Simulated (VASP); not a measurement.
Wanted: the native input for a VASP 6.6.1 run.

- Task: single point
- Functional: PBEsol
- Dispersion: D3(BJ)
- Potentials or basis: VASP PAW PBE potentials, release 64 (Mn_pv, S)
- Cutoff: 520 eV
- k mesh: 9 × 9 × 9
- Occupations: fermi-dirac, width 0.05 eV
- Spin: collinear spin, ferromagnetic start
- Starting moments: [4.0, 0.0] μB
- Dipole correction: no
- Further INCAR settings: ALGO = Normal; EDIFF = 1e-06; NBANDS = 20

The structure of MnS lies in POSCAR:

```
MnS
1.0
    0.0000000000      2.5073606049      2.5073606049
    2.5073606049      0.0000000000      2.5073606049
    2.5073606049      2.5073606049      0.0000000000
Mn S
1 1
Direct
    0.0000000000      0.0000000000      0.0000000000
    0.5000000000      0.5000000000      0.5000000000
```

The input as run:

INCAR

```
SYSTEM = MnS
PREC = Accurate
ENCUT = 520
EDIFF = 1E-6
ISMEAR = -1
SIGMA = 0.05
LREAL = .False.
LASPH = .True.
NELM = 150
ALGO = Normal
ISIF = 2
LWAVE = .False.
LCHARG = .False.
ISPIN = 2
MAGMOM = 4 0
LORBIT = 11
LMAXMIX = 4
GGA = PS
IVDW = 12
NBANDS = 20
```

KPOINTS

```
regular mesh
0
Gamma
  9 9 9
  0 0 0
```

Potentials or basis: VASP PAW PBE potentials, release 64 (Mn_pv, S).

The run is started by

```bash
$ cat potpaw_PBE.64/Mn_pv/POTCAR potpaw_PBE.64/S/POTCAR > POTCAR
$ mpirun -np 1 vasp_std > vasp.out
```

It gave:

```
Pressure                                              : 0.2 GPa
Net moment                                            : 4.29 μB per cell
Site moments                                          : Mn +3.93; S +0.07 μB
Valence electrons inside the program's atomic spheres : Mn 11.44; S 3.71
Dispersion energy per atom                            : -0.397 eV
```

Caveat: the PAW data sets were made with another functional, which shifts forces and pressure a little; a cell with one magnetic atom can't hold antiferromagnetic order, which such compounds often take.

Run time: 23 s on 1 thread of AMD EPYC 9R45 96-Core Processor (Zen 5) (shared host), peak memory 0.17 GiB.
